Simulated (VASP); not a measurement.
# LuGe3O (P4mm) in VASP: notebook

Runs on LuGe3O. Level: PBE. Tasks: relaxation of cell and atoms, single point.

All numbers are computed with VASP 6.6.1; they aren't measurements. Logs are shortened: lines on timing, memory, paths and dates and some standing lists are left out, and cuts for length are marked.

**1. The cell of the first run**

The structure is tetragonal, space group P4mm (No. 99). The conventional cell has a = 4.066 Å, b = 4.066 Å, c = 5.151 Å, α = 90.00°, β = 90.00°, γ = 90.00°. Lu (site symmetry 4mm) has 12 Ge at 2.93 to 3.28 Å and 4 O at 3.35 Å within 3.9 Å. Within 2.9 Å of Ge (site symmetry 2mm) lie 2 O at 2.20 Å and 6 Ge at 2.87 Å. Within 3.0 Å of Ge (site symmetry 4mm) lie 2 O at 2.28 to 2.87 Å and 4 Ge at 2.87 Å and 4 Lu at 2.93 Å. O (site symmetry 4mm) has 6 Ge at 2.20 to 2.87 Å within 2.9 Å.

The cell was generated, and may not be a known phase.

**2. Relaxation of cell and atoms, PBE**

Contents of INCAR:

```
SYSTEM = LuGe3O
ALGO     = Normal         ! electronic algorithm
EDIFF    = 1E-7           ! SCF threshold, eV
EDIFFG   = -0.04          ! ionic threshold
ENCUT    = 600            ! plane-wave cutoff, eV
GGA      = PE             ! functional
IBRION   = 2              ! ionic algorithm
ISIF     = 3              ! what is computed and relaxed
ISMEAR   = 0              ! smearing method
LASPH    = .True.         ! aspherical terms in the spheres
LCHARG   = .False.        ! write CHGCAR
LREAL    = .False.        ! projectors in reciprocal space
LWAVE    = .False.        ! write WAVECAR
NELM     = 60             ! most SCF steps
NSW      = 90             ! ionic steps
PREC     = Accurate       ! precision mode
SIGMA    = 0.1            ! smearing width, eV
```

Contents of KPOINTS:

```
k-points
0
Gamma
  4 4 4
  0 0 0
```

Contents of POSCAR:

```
LuGe3O
1.0
    4.0658556000      0.0000000000      0.0000000000
    0.0000000000      4.0658556000      0.0000000000
    0.0000000000      0.0000000000      5.1507622600
Lu Ge O
1 3 1
Direct
    0.0000000000      0.0000000000      0.0000000000
    0.0000000000      0.5000000000      0.5000000000
    0.5000000000      0.0000000000      0.5000000000
    0.5000000000      0.5000000000      0.1076000000
    0.5000000000      0.5000000000      0.6650000200
```

Potentials or basis: VASP PAW PBE potentials, release 64 (Lu, Ge_d, O).

The run is started by

```bash
> cat potpaw_PBE.64/Lu/POTCAR potpaw_PBE.64/Ge_d/POTCAR potpaw_PBE.64/O/POTCAR > POTCAR
> mpirun -np 1 vasp_std > vasp.out
```

OUTCAR:

```text
SYSTEM = LuGe3O
   EDIFF = 1E-7
   EDIFFG = -0.04
   ENCUT = 600
   GGA = PE
   IBRION = 2
   ISIF = 3
   ISMEAR = 0
   LASPH = .True.
   LREAL = .False.
   NELM = 60
   NSW = 90
   PREC = Accurate

 ion  position               nearest neighbor table
   1  0.000  0.000  0.000-   4 2.93   4 2.93   4 2.93   4 2.93   3 3.28   2 3.28   3 3.28   2 3.28
                             3 3.28   2 3.28   3 3.28   2 3.28
   2  0.000  0.500  0.500-   5 2.20   5 2.20   4 2.87   4 2.87   3 2.87   3 2.87   3 2.87   3 2.87
                             1 3.28   1 3.28   1 3.28   1 3.28
   3  0.500  0.000  0.500-   5 2.20   5 2.20   4 2.87   4 2.87   2 2.87   2 2.87   2 2.87   2 2.87
                             1 3.28   1 3.28   1 3.28   1 3.28
   4  0.500  0.500  0.108-   5 2.28   3 2.87   2 2.87   3 2.87   2 2.87   1 2.93   1 2.93   1 2.93
                             1 2.93
   5  0.500  0.500  0.665-   2 2.20   3 2.20   3 2.20   2 2.20   4 2.28

  LATTYP: Found a simple tetragonal cell.
 ALAT       =     4.0658556000
 C/A-ratio  =     1.2668335442

  Lattice vectors:

 A1 = (   4.0658556000,   0.0000000000,   0.0000000000)
 A2 = (   0.0000000000,   4.0658556000,   0.0000000000)
 A3 = (   0.0000000000,   0.0000000000,   5.1507622600)

Analysis of symmetry for initial positions (statically):
=====================================================================
 Subroutine PRICEL returns:
 Original cell was already a primitive cell.

 Routine SETGRP: Setting up the symmetry group for a
 simple tetragonal supercell.

 Subroutine GETGRP returns: Found  8 space group operations
 (whereof  8 operations were pure point group operations)
 out of a pool of 16 trial point group operations.

The static configuration has the point symmetry C_4v.

Analysis of symmetry for dynamics (positions and initial velocities):
=====================================================================
 Subroutine PRICEL returns:
 Original cell was already a primitive cell.

 Routine SETGRP: Setting up the symmetry group for a
 simple tetragonal supercell.

 Subroutine GETGRP returns: Found  8 space group operations
 (whereof  8 operations were pure point group operations)
 out of a pool of 16 trial point group operations.

The dynamic configuration has the point symmetry C_4v.

 Subroutine INISYM returns: Found  8 space group operations
 (whereof  8 operations are pure point group operations),
 and found     1 'primitive' translations

----------------------------------------------------------------------------------------

                                     Primitive cell

  volume of cell :      85.1482

  direct lattice vectors                    reciprocal lattice vectors
     4.065855600  0.000000000  0.000000000     0.245950692  0.000000000  0.000000000
     0.000000000  4.065855600  0.000000000     0.000000000  0.245950692  0.000000000
     0.000000000  0.000000000  5.150762260     0.000000000  0.000000000  0.194146021

  length of vectors
     4.065855600  4.065855600  5.150762260     0.245950692  0.245950692  0.194146021

  position of ions in fractional coordinates (direct lattice)
     0.000000000  0.000000000  0.000000000
     0.000000000  0.500000000  0.500000000
     0.500000000  0.000000000  0.500000000
     0.500000000  0.500000000  0.107600000
     0.500000000  0.500000000  0.665000020

  ion indices of the primitive-cell ions
   primitive index   ion index
                 1           1
                 2           2
                 3           3
                 4           4
                 5           5

----------------------------------------------------------------------------------------

 KPOINTS: k-points

Automatic generation of k-mesh.
 Grid dimensions read from file:
 generate k-points for:    4    4    4

 Generating k-lattice:

  Cartesian coordinates                     Fractional coordinates (reciprocal lattice)
     0.061487673  0.000000000  0.000000000     0.250000000  0.000000000  0.000000000
     0.000000000  0.061487673  0.000000000     0.000000000  0.250000000  0.000000000
     0.000000000  0.000000000  0.048536505     0.000000000  0.000000000  0.250000000

  Length of vectors
     0.061487673  0.061487673  0.048536505

  Shift w.r.t. Gamma in fractional coordinates (k-lattice)
     0.000000000  0.000000000  0.000000000

 Subroutine IBZKPT returns following result:
 ===========================================

 Found     18 irreducible k-points:

 Following reciprocal coordinates:
            Coordinates               Weight
  0.000000  0.000000  0.000000      1.000000
  0.250000  0.000000  0.000000      4.000000
  0.500000  0.000000  0.000000      2.000000
  0.250000  0.250000  0.000000      4.000000
  0.500000  0.250000  0.000000      4.000000
  0.500000  0.500000  0.000000      1.000000
[... 10 lines left out ...]
  0.500000  0.250000  0.500000      4.000000
  0.500000  0.500000  0.500000      1.000000
   k-points           NKPTS =     18   k-points in BZ     NKDIM =     18   number of bands    NBANDS=     43
   number of dos      NEDOS =    301   number of ions     NIONS =      5
   total plane-waves  NPLWV =  43008
   dimension x,y,z NGX =    32 NGY =   32 NGZ =   42
   dimension x,y,z NGXF=    64 NGYF=   64 NGZF=   84
   ions per type =               1   3   1
   NGX,Y,Z   is equivalent  to a cutoff of  13.08, 13.08, 13.56 a.u.
   NGXF,Y,Z  is equivalent  to a cutoff of  26.17, 26.17, 27.11 a.u.
 SYSTEM =  LuGe3O
   PREC   = accura    normal or accurate (medium, high low for compatibility)
   ISTART =      0    job   : 0-new  1-cont  2-samecut
   ICHARG =      2    charge: 1-file 2-atom 10-const
   ISPIN  =      1    spin polarized calculation?
   LNONCOLLINEAR =      F non collinear calculations
   LSORBIT =      F    spin-orbit coupling
   LASPH  =      T    aspherical Exc in radial PAW
   ENCUT  =  600.0 eV  44.10 Ry    6.64 a.u.   8.12  8.12 10.29*2*pi/ulx,y,z
   NELM   =     60;   NELMIN=  2; NELMDL= -5     # of ELM steps
   EDIFF  = 0.1E-06   stopping-criterion for ELM
   LREAL  =      F    real-space projection
   EDIFFG = -.4E-01   stopping-criterion for IOM
   NSW    =     90    number of steps for IOM
   IBRION =      2    ionic relax: 0-MD 1-quasi-New 2-CG
   NFREE  =      1    steps in history (QN), initial steepest desc. (CG)
   ISIF   =      3    stress and relaxation
   ISYM   =      2    0-nonsym 1-usesym 2-fastsym
   POTIM  = 0.5000    time-step for ionic-motion
   TEBEG  =    0.0;   TEEND  =   0.0 temperature during run
   PSTRESS=    0.0 pullay stress
   NELECT =      73.0000    total number of electrons
   NUPDOWN=      -1.0000    fix difference up-down
   EMIN   =  10.00;   EMAX   =-10.00  energy-range for DOS
   EFERMI =   0.00;   METHOD = LEGACY
   ISMEAR =     0;   SIGMA  =   0.10  broadening in eV -4-tet -1-fermi 0-gaus
   EFERMI_NEDOS =   21; number of points for ismear=-14 and -15
   IALGO  =     38    algorithm
   IMIX   =      4    mixing-type and parameters
     AMIX     =   0.40;   BMIX     =  1.00
     AMIX_MAG =   1.60;   BMIX_MAG =  1.00
  volume/ion in A,a.u.               =      17.03       114.92
  Fermi-wavevector in a.u.,A,eV,Ry     =   1.555216  2.938932 32.908358  2.418696
  Thomas-Fermi vector in A             =   2.659189
   LORBIT       =      0    0 simple, 1 ext, 2 COOP (PROOUT), +10 PAW based schemes
   GGA     = PE    functional components
   LHFCALC =     F    Hartree Fock is set to
   AEXX    =    0.0000 exact exchange contribution
   IVDW    =     0    specifies the selected vdW correction
   LEPSILON=     F    determine dielectric tensor
   LRPA    =     F    only Hartree local field effects (RPA)
 conjugate gradient relaxation of ions
 non-spin polarized calculation
 Gauss-broadening in eV      SIGMA  =   0.10
  energy-cutoff  :      600.00
  volume of cell :       85.15
 maximum number of plane-waves:      2880
   NGX = 17   NGY = 17   NGZ = 21

--------------------------------------- Ionic step        1  -------------------------------------------

 number of electron      73.0000020 magnetization

 Free energy of the ion-electron system (eV)
  ---------------------------------------------------
  ext. energy  EPLUGINS =         0.00000000
  ---------------------------------------------------
  free energy    TOTEN  =       -23.91927643 eV

  energy without entropy =      -23.90248340  energy(sigma->0) =      -23.91087991

------------------------ aborting loop because EDIFF is reached ----------------------------------------

  FORCE on cell =-STRESS in cart. coord.  units (eV):
  Direction    XX          YY          ZZ          XY          YZ          ZX
  --------------------------------------------------------------------------------------
  -------------------------------------------------------------------------------------
  Total        5.2298419      5.2298419      0.4600068      0.0000000      0.0000000      0.0000000
  in kB       98.4064885     98.4064885      8.6556442      0.0000000      0.0000000      0.0000000
  external PRESSURE =      68.4895404 kB  Pullay stress =       0.0000000 kB
[... 98 lines left out ...]
  FREE ENERGIE OF THE ION-ELECTRON SYSTEM (eV)
  ---------------------------------------------------
  free  energy   TOTEN  =       -24.2064870155 eV

  energy  without entropy=      -24.1923582521  energy(sigma->0) =      -24.19942263

[... ionic steps 4 to 15 ...]

--------------------------------------- Ionic step       16  -------------------------------------------

 number of electron      72.9999988 magnetization

------------------------ aborting loop because EDIFF is reached ----------------------------------------

  FORCE on cell =-STRESS in cart. coord.  units (eV):
  Direction    XX          YY          ZZ          XY          YZ          ZX
  --------------------------------------------------------------------------------------
  -------------------------------------------------------------------------------------
  Total        0.0280318      0.0280318      0.1102914      0.0000000     -0.0000000     -0.0000000
  in kB        0.5040815      0.5040815      1.9833116      0.0000000     -0.0000000     -0.0000000
  external PRESSURE =       0.9971582 kB  Pullay stress =       0.0000000 kB
[... 63 lines left out ...]
  energy  without entropy=      -24.9024165279  energy(sigma->0) =      -24.90784698

--------------------------------------- Ionic step       18  -------------------------------------------

 number of electron      72.9999989 magnetization

 Free energy of the ion-electron system (eV)
  ---------------------------------------------------
  ext. energy  EPLUGINS =         0.00000000
  ---------------------------------------------------
  free energy    TOTEN  =       -24.91347464 eV

  energy without entropy =      -24.90260780  energy(sigma->0) =      -24.90804122

 E-fermi :   5.6333     XC(G=0): -11.3209

 val. band max:        5.6292835479   @ k =   0.2500   0.0000   0.5000
 cond. band min:       5.6622218027   @ k =   0.2500   0.2500   0.0000
 fundamental gap:      0.0329382548
 Fermi energy:         5.6332530426

 k-point     1 :       0.0000    0.0000    0.0000
  band No.  band energies     occupation
      1     -51.1208      2.00000
      2     -21.7917      2.00000
      3     -21.7917      2.00000
      4     -21.7343      2.00000
      5     -19.2074      2.00000
      6     -19.0770      2.00000
[... 849 lines left out ...]
  FREE ENERGIE OF THE ION-ELECTRON SYSTEM (eV)
  ---------------------------------------------------
  free  energy   TOTEN  =       -24.9134746424 eV

  energy  without entropy=      -24.9026078012  energy(sigma->0) =      -24.90804122

 reached required accuracy - stopping structural energy minimisation
```

Run time: 9.5 min. Hardware: 1 thread of Intel Xeon 6975P-C (Granite Rapids), shared host; peak memory 0.26 GiB.

What came out:

| Quantity | Value |
| --- | --- |
| Free energy | -24.9135 eV |
| Relaxed volume | 17.82 Å³/atom |
| Relaxed cell | a = 4.544 Å, b = 4.544 Å, c = 4.315 Å, α = 90.00°, β = 90.00°, γ = 90.00° |
| Space group after relaxing (to 0.1 Å) | P4mm (No. 99) |
| Energy gained by relaxing | 198.8 meV/atom |
| Ionic steps | 18 |
| Pressure after relaxing | 0.0 GPa |
| Largest force after relaxing | 0.030 eV/Å |
| Band gap on the k mesh | zero (an odd number of electrons rules out a gap without spin polarisation) |

Forces in eV/Å, atoms in the order of the input:
```
Lu   0.000  0.000  0.002
Ge   0.000  0.000  0.008
Ge   0.000  0.000  0.008
Ge   0.000  0.000  0.012
O    0.000  0.000 -0.030
```

The path:
| step | energy change (eV) | largest force (eV/Å) | pressure (GPa) | volume (Å³) |
| --- | --- | --- | --- | --- |
| 1 | 0.0000 | 0.8007 | 6.85 | 85.15 |
| 2 | -0.2851 | 0.7933 | -2.41 | 94.38 |
| 3 | -0.2872 | 0.7916 | -3.20 | 95.48 |
| 4 | -0.6086 | 0.5333 | -3.59 | 95.31 |
| 5 | 0.9743 | 14.8835 | 10.23 | 92.67 |
| 6 | -0.6810 | 0.5414 | -3.74 | 95.18 |
| 7 | -0.7844 | 2.0669 | -1.43 | 94.25 |
| 8 | -0.8227 | 0.3387 | -3.19 | 94.80 |
| 9 | -0.8391 | 0.8371 | -2.61 | 94.59 |
| 10 | -0.9469 | 0.7747 | 0.59 | 89.25 |
| 11 | -0.9526 | 0.7581 | 2.04 | 87.53 |
| 12 | -0.9770 | 0.4854 | 0.47 | 88.29 |
| 13 | -0.9858 | 0.1596 | 0.89 | 88.00 |
| 14 | -0.9930 | 0.0356 | -0.44 | 89.62 |
| 15 | -0.9931 | 0.0500 | -0.30 | 89.43 |
| 16 | -0.9939 | 0.0830 | 0.10 | 89.10 |
| 17 | -0.9940 | 0.0582 | -0.02 | 89.19 |
| 18 | -0.9942 | 0.0296 | 0.02 | 89.11 |

Final structure:
```yaml
crystal:
  lattice:
    - [4.54446, 0.00000, 0.00000]
    - [0.00000, 4.54446, 0.00000]
    - [0.00000, 0.00000, 4.31503]
  atoms:
    - { symbol: Lu, position: [0.00000, 0.00000, 0.02017] }
    - { symbol: Ge, position: [0.00000, 0.50000, 0.49961] }
    - { symbol: Ge, position: [0.50000, 0.00000, 0.49961] }
    - { symbol: Ge, position: [0.50000, 0.50000, 0.09564] }
    - { symbol: O, position: [0.50000, 0.50000, 0.65756] }
```

Caveat: the k points lie up to 0.36 Å⁻¹ apart in the final cell, too coarse for converged energies and pressures of a metal; a cell axis changed by over 15 % at a fixed basis, so the end point is rough; spin-orbit coupling is left out, which moves the levels of the heavy elements; an odd number of electrons without spin polarisation forces a metal; a magnetic or distorted state may lie lower.

[end of part 1 of 2]

The gap in the log of VASP goes by the Fermi energy; the results here count the filled bands.